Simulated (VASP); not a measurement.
# H12SO8 in VASP: single point with PBEsol

Aim: the single point of H12SO8 with PBEsol.

All numbers are computed with VASP 6.6.1; they aren't measurements. Logs are shortened: lines on timing, memory, paths and dates and some standing lists are left out, and cuts for length are marked.

## (1) The cell of the first run

The cell holds a disordered packing, 21 atoms: a = 6.333 Å, b = 6.333 Å, c = 6.333 Å, α = 90.00°, β = 90.00°, γ = 90.00°.

## (2) Single point, PBEsol

Contents of INCAR:

```
PREC = Accurate
ENCUT = 520
EDIFF = 1E-6
ISMEAR = -1
SIGMA = 0.05
LREAL = F
LASPH = T
NELM = 120
ALGO = Normal
ISIF = 2
LWAVE = F
LCHARG = T
GGA = PS
LELF = T
LVHAR = T
NBANDS = 49
GGA_COMPAT = F
```

Contents of KPOINTS:

```
Automatic mesh
0
Gamma
  1 1 1
```

Contents of POSCAR:

```
H12SO8
1.0
    6.3330260000      0.0000000000      0.0000000000
    0.0000000000      6.3330260000      0.0000000000
    0.0000000000      0.0000000000      6.3330260000
O H S
8 12 1
Direct
    0.4369948900      0.1674397042      0.8935538872
    0.1224533106      0.0504024458      0.6701535727
    0.8522466195      0.4299840234      0.8236978658
    0.5936182798      0.6703430556      0.4805759522
    0.9429615479      0.8378932915      0.9365980812
    0.5808439757      0.9354611840      0.1739610733
    0.8787426421      0.4545378465      0.2071363674
    0.6527053576      0.2504016248      0.4414951083
    0.5640747409      0.2229739780      0.8258927091
    0.3446535669      0.1135634056      0.7815537154
    0.0858041638     -0.0254222863      0.5349891189
    0.0429968233     -0.0387650390      0.7863697386
    0.9747788814      0.3374058467      0.7897646402
    0.8402618274      0.4172255096      0.9821687137
    0.5786965031      0.7572209557      0.3410060215
    0.4691911892      0.5949446599      0.4649594049
    0.8312771809      0.8821691242      1.0326974814
    0.9236342943      0.6846016422      0.9057913231
    0.4905395936      1.0119648964      0.0666348125
    0.6007870487      1.0440664542      0.2777345301
    0.8172870283      0.4111304770      0.4310419695
```

Potentials or basis: VASP PAW PBE potentials, release 64 (O, H, S).

Command:

```console
cat potpaw_PBE.64/O/POTCAR potpaw_PBE.64/H/POTCAR potpaw_PBE.64/S/POTCAR > POTCAR
mpirun -np 1 vasp_gam > vasp.out
```

OUTCAR:

```text
PREC = Accurate
   ENCUT = 520
   EDIFF = 1E-6
   ISMEAR = -1
   LREAL = F
   LASPH = T
   NELM = 120
   ISIF = 2
   GGA = PS

 ion  position               nearest neighbor table
   1  0.437  0.167  0.894-   9 0.98  10 0.98
   2  0.122  0.050  0.670-  11 1.01  12 1.06
   3  0.852  0.430  0.824-  13 1.00  14 1.01
   4  0.594  0.670  0.481-  16 0.93  15 1.05  21 2.19
   5  0.943  0.838  0.937-  17 0.97  18 1.00  12 1.38
   6  0.581  0.935  0.174-  20 0.96  19 1.01
   7  0.879  0.455  0.207-  21 1.50
   8  0.653  0.250  0.441-  21 1.46
   9  0.564  0.223  0.826-   1 0.98
  10  0.345  0.114  0.782-   1 0.98
  11  0.086  0.975  0.535-   2 1.01
  12  0.043  0.961  0.786-   2 1.06   5 1.38
  13  0.975  0.337  0.790-   3 1.00
  14  0.840  0.417  0.982-   3 1.01
  15  0.579  0.757  0.341-   4 1.05
  16  0.469  0.595  0.465-   4 0.93
  17  0.831  0.882  0.033-   5 0.97
  18  0.924  0.685  0.906-   5 1.00
  19  0.491  0.012  0.067-   6 1.01
  20  0.601  0.044  0.278-   6 0.96
  21  0.817  0.411  0.431-   8 1.46   7 1.50   4 2.19

  LATTYP: Found a simple cubic cell.
 ALAT       =     6.3330260000

  Lattice vectors:

 A1 = (   6.3330260000,   0.0000000000,   0.0000000000)
 A2 = (   0.0000000000,   6.3330260000,   0.0000000000)
 A3 = (   0.0000000000,   0.0000000000,   6.3330260000)

Analysis of symmetry for initial positions (statically):
=====================================================================
 Subroutine PRICEL returns:
 Original cell was already a primitive cell.

 Routine SETGRP: Setting up the symmetry group for a
 simple cubic supercell.

 Subroutine GETGRP returns: Found  1 space group operations
 (whereof  1 operations were pure point group operations)
 out of a pool of 48 trial point group operations.

The static configuration has the point symmetry C_1 .

Analysis of symmetry for dynamics (positions and initial velocities):
=====================================================================
 Subroutine PRICEL returns:
 Original cell was already a primitive cell.

 Routine SETGRP: Setting up the symmetry group for a
 simple cubic supercell.

 Subroutine GETGRP returns: Found  1 space group operations
 (whereof  1 operations were pure point group operations)
 out of a pool of 48 trial point group operations.
[... 115 lines left out ...]
   EDIFF  = 0.1E-05   stopping-criterion for ELM
   LREAL  =      F    real-space projection
   EDIFFG = 0.1E-04   stopping-criterion for IOM
   NSW    =      0    number of steps for IOM
   IBRION =     -1    ionic relax: 0-MD 1-quasi-New 2-CG
   NFREE  =      0    steps in history (QN), initial steepest desc. (CG)
   ISIF   =      2    stress and relaxation
   ISYM   =      2    0-nonsym 1-usesym 2-fastsym
   POTIM  = 0.5000    time-step for ionic-motion
   TEBEG  =    0.0;   TEEND  =   0.0 temperature during run
   PSTRESS=    0.0 pullay stress
   NELECT =      66.0000    total number of electrons
   NUPDOWN=      -1.0000    fix difference up-down
   EMIN   =  10.00;   EMAX   =-10.00  energy-range for DOS
   EFERMI =   0.00;   METHOD = LEGACY
   ISMEAR =    -1;   SIGMA  =   0.05  broadening in eV -4-tet -1-fermi 0-gaus
   EFERMI_NEDOS =   21; number of points for ismear=-14 and -15
   IALGO  =     38    algorithm
   IMIX   =      4    mixing-type and parameters
     AMIX     =   0.40;   BMIX     =  1.00
     AMIX_MAG =   1.60;   BMIX_MAG =  1.00
  volume/ion in A,a.u.               =      12.10        81.62
  Fermi-wavevector in a.u.,A,eV,Ry     =   1.044668  1.974136 14.848457  1.091331
  Thomas-Fermi vector in A             =   2.179430
   LORBIT       =      0    0 simple, 1 ext, 2 COOP (PROOUT), +10 PAW based schemes
   GGA     = PS    functional components
   LHFCALC =     F    Hartree Fock is set to
   AEXX    =    0.0000 exact exchange contribution
   IVDW    =     0    specifies the selected vdW correction
   LEPSILON=     F    determine dielectric tensor
   LRPA    =     F    only Hartree local field effects (RPA)
 non-spin polarized calculation
  energy-cutoff  :      520.00
  volume of cell :      254.00
 maximum number of plane-waves:      3430
 NGX is ok and might be reduce to    48

 number of electron      65.9999996 magnetization

 Free energy of the ion-electron system (eV)
  ---------------------------------------------------
  ext. energy  EPLUGINS =         0.00000000
  ---------------------------------------------------
  free energy    TOTEN  =      -106.56870301 eV

  energy without entropy =     -106.56870301  energy(sigma->0) =     -106.56870301

 E-fermi :  -2.1665     XC(G=0):  -6.6017

 val. band max:       -3.4132147851   @ k =   0.0000   0.0000   0.0000
 cond. band min:       0.0370354045   @ k =   0.0000   0.0000   0.0000
 fundamental gap:      3.4502501896
 Fermi energy:        -2.1665189255

 k-point     1 :       0.0000    0.0000    0.0000
  band No.  band energies     occupation
      1     -24.7006      2.00000
      2     -22.8109      2.00000
      3     -22.1323      2.00000
      4     -22.0140      2.00000
      5     -21.6207      2.00000
      6     -21.3550      2.00000
[... 37 lines left out ...]
     44       7.3097      0.00000
     45       7.3513      0.00000
 [bands above 45 left out]

------------------------ aborting loop because EDIFF is reached ----------------------------------------

  FORCE on cell =-STRESS in cart. coord.  units (eV):
  Direction    XX          YY          ZZ          XY          YZ          ZX
  --------------------------------------------------------------------------------------
  -------------------------------------------------------------------------------------
  Total        2.4228514      2.8919288      3.1229189      2.6461263     -0.6390655      0.4752479
  in kB       15.2828217     18.2416605     19.6986958     16.6911917     -4.0310868      2.9977610
  external PRESSURE =      17.7410593 kB  Pullay stress =       0.0000000 kB

 VOLUME and BASIS-vectors are now :
 -----------------------------------------------------------------------------
  energy-cutoff  :      520.00
  volume of cell :      254.00
      direct lattice vectors                 reciprocal lattice vectors
     6.333026000  0.000000000  0.000000000     0.157902399  0.000000000  0.000000000
     0.000000000  6.333026000  0.000000000     0.000000000  0.157902399  0.000000000
     0.000000000  0.000000000  6.333026000     0.000000000  0.000000000  0.157902399

 POSITION                                       TOTAL-FORCE (eV/Angst)
 -----------------------------------------------------------------------------------
      2.76750      1.06040      5.65890         0.474154      0.462160      0.561360
      0.77550      0.31920      4.24410        -0.548955     -0.516073     -1.522982
      5.39730      2.72310      5.21650         0.410545     -0.402058     -0.636220
      3.75940      4.24530      3.04350         2.079975      1.614854     -0.633467
      5.97180      5.30640      5.93150         0.512326     -0.614759      0.121331
      3.67850      5.92430      1.10170         0.304618     -1.644094     -0.022766
[... 13 lines left out ...]
      3.80480      0.27907      1.75890         0.371950      1.180786      1.038553
      5.17590      2.60370      2.72980        -0.122340      0.401259     -1.207249
 -----------------------------------------------------------------------------------
    total drift:                               -0.000821      0.000188      0.000448

  FREE ENERGIE OF THE ION-ELECTRON SYSTEM (eV)
  ---------------------------------------------------
  free  energy   TOTEN  =      -106.5687030054 eV

  energy  without entropy=     -106.5687030053  energy(sigma->0) =     -106.56870301
```

OSZICAR:

```text
N       E                     dE             d eps       ncg     rms          rms(c)
DAV:   1     0.557416748288E+03    0.55742E+03   -0.35758E+04    98   0.124E+03
DAV:   2    -0.641568402603E+02   -0.62157E+03   -0.59912E+03   131   0.297E+02
DAV:   3    -0.116701870102E+03   -0.52545E+02   -0.52256E+02   124   0.952E+01
DAV:   4    -0.117509259676E+03   -0.80739E+00   -0.80586E+00   124   0.132E+01
DAV:   5    -0.117522531277E+03   -0.13272E-01   -0.13263E-01   124   0.163E+00    0.391E+01
DAV:   6    -0.106828251050E+03    0.10694E+02   -0.34115E+01   124   0.275E+01    0.225E+01
DAV:   7    -0.106668695431E+03    0.15956E+00   -0.29983E+00   116   0.825E+00    0.937E+00
DAV:   8    -0.106564906812E+03    0.10379E+00   -0.31529E-01   124   0.329E+00    0.166E+00
DAV:   9    -0.106559000168E+03    0.59066E-02   -0.41538E-02   116   0.110E+00    0.427E-01
DAV:  10    -0.106564562331E+03   -0.55622E-02   -0.86284E-03   108   0.414E-01    0.235E-01
DAV:  11    -0.106567910068E+03   -0.33477E-02   -0.33648E-03   124   0.429E-01    0.925E-02
DAV:  12    -0.106568476229E+03   -0.56616E-03   -0.10228E-03   116   0.190E-01    0.526E-02
DAV:  13    -0.106568627286E+03   -0.15106E-03   -0.24868E-04   108   0.790E-02    0.346E-02
DAV:  14    -0.106568687100E+03   -0.59814E-04   -0.32622E-05   116   0.311E-02    0.175E-02
DAV:  15    -0.106568702101E+03   -0.15001E-04   -0.14495E-05   100   0.239E-02    0.711E-03
DAV:  16    -0.106568703005E+03   -0.90386E-06   -0.21139E-06   100   0.881E-03
   1 F= -.10656870E+03 E0= -.10656870E+03  d E =-.461770E-10
```

It took 61 s on 1 thread of Intel Xeon 8481C, shared host; peak memory 0.3 GiB.

Results:

* Free energy: -106.5687 eV
* Pressure: 1.8 GPa
* Largest force: 3.359 eV/Å

Forces in eV/Å, atoms in the order of the input:
```
O    0.474  0.462  0.561
O   -0.549 -0.516 -1.523
O    0.411 -0.402 -0.636
O    2.080  1.615 -0.633
O    0.512 -0.615  0.121
O    0.305 -1.644 -0.023
O    0.090 -0.123  1.347
O    0.036 -0.133  0.432
H    0.137  0.088 -0.036
H   -0.711 -0.291 -0.674
H    0.486  0.852  1.223
H    0.014  0.112 -0.174
H   -0.346  0.128 -0.019
H   -0.162 -0.098  0.469
H    0.549  0.423  0.121
H   -2.640 -2.046  0.359
H   -0.794  0.163  0.312
H   -0.067  0.289 -0.216
H   -0.075  0.153 -0.842
H    0.372  1.181  1.039
S   -0.122  0.401 -1.207
```

Levels at points of the mesh, in eV from the Fermi level:
```csv
k point,band 31,band 32,band 33,band 34,band 35,band 36
"(0.00, 0.00, 0.00)",-1.63,-1.33,-1.25,2.20,4.03,5.88
```

Caveat: the k points lie up to 0.99 Å⁻¹ apart, too coarse for converged energies, forces and pressures; the PAW data sets were made with another functional, which shifts forces and pressure a little.
